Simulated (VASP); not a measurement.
**Br: electric field gradients with PBE**

The system is Br.

```xyz
1
Lattice="0.0000 2.3617 2.3617 2.3617 0.0000 2.3617 2.3617 2.3617 0.0000" Properties=species:S:1:pos:R:3 pbc="T T T"
Br    0.0000    0.0000    0.0000
```

```yaml
Program: VASP 6.6.1
Task: electric field gradients
Functional: PBE
Potentials_or_basis: VASP PAW PBE potentials, release 64 (Br)
Cutoff: 520 eV
k_mesh: 16 × 16 × 16
Occupations: fermi-dirac, width 0.03 eV
Spin: no spin polarisation
Dipole_correction: no
Further_INCAR_settings: ALGO = Normal; EDIFF = 1e-08; NBANDS = 10
```

```yaml
Pressure: 0.0 GPa
```

Levels at points of the mesh, in eV from the Fermi level:
```
           k point  band 2  band 3  band 4  band 5  band 6  band 7
(0.00, 0.00, 0.00)    0.87    0.87    0.87    8.00   12.55   12.55
(0.50, 0.00, 0.00)   -4.51    0.23    0.23    8.37   11.92   11.92
(0.50, 0.50, 0.00)   -4.01   -1.07   -1.07    6.65    7.84   18.58
```

Wall time 24 s on 1 thread of Intel(R) Xeon(R) Platinum 8488C (Sapphire Rapids), on a shared host, peak memory 0.17 GiB.

Caveat: without QUAD_EFG the Cq values of the log hold for a quadrupole moment of 1 mb, not for the nuclei; an odd number of electrons without spin polarisation forces a metal; a magnetic or distorted state may lie lower.
